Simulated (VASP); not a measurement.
Wanted: the native input for a VASP 6.6.1 run.

| Item | Value |
| --- | --- |
| Task | single point |
| Functional | LDA |
| Potentials or basis | VASP PAW LDA potentials, release 64 (Y_sv, Sb) |
| Cutoff | 500 eV |
| k mesh | 6 × 6 × 6 |
| Occupations | gaussian, width 0.1 eV |
| Spin | no spin polarisation |
| Dipole correction | no |
| Further INCAR settings | ALGO = Normal; EDIFF = 1e-06; NBANDS = 15 |

The structure of YSb lies in POSCAR:

```
YSb
1.0
    0.0000000000      3.0950000000      3.0950000000
    3.0950000000      0.0000000000      3.0950000000
    3.0950000000      3.0950000000      0.0000000000
Y Sb
1 1
Direct
    0.5000000000      0.5000000000      0.5000000000
    0.0000000000      0.0000000000      0.0000000000
```

The input as run:

INCAR

```
PREC = Accurate
ENCUT = 500
EDIFF = 1E-6
ISMEAR = 0
SIGMA = 0.1
LREAL = False
LASPH = True
NELM = 120
ALGO = Normal
ISIF = 2
LWAVE = False
LCHARG = True
GGA = CA
LELF = True
LVHAR = True
NBANDS = 15
GGA_COMPAT = False
```

KPOINTS

```
Automatic mesh
0
Gamma
  6 6 6
```

Potentials or basis: VASP PAW LDA potentials, release 64 (Y_sv, Sb).

Run with:

```sh
$ cat potpaw_LDA.64/Y_sv/POTCAR potpaw_LDA.64/Sb/POTCAR > POTCAR
$ mpirun -np 1 vasp_std > vasp.out
```

Results of the run:

- Pressure: -3.7 GPa
- Band gap on the k mesh: zero (bands 8 and 9 overlap by 1.21 eV)

Caveat: the cell stands under tension; spin-orbit coupling is left out, which moves the levels of the heavy elements.

It took 12 s on 1 thread of Intel Xeon 8481C, on a shared host, peak memory 0.17 GiB.
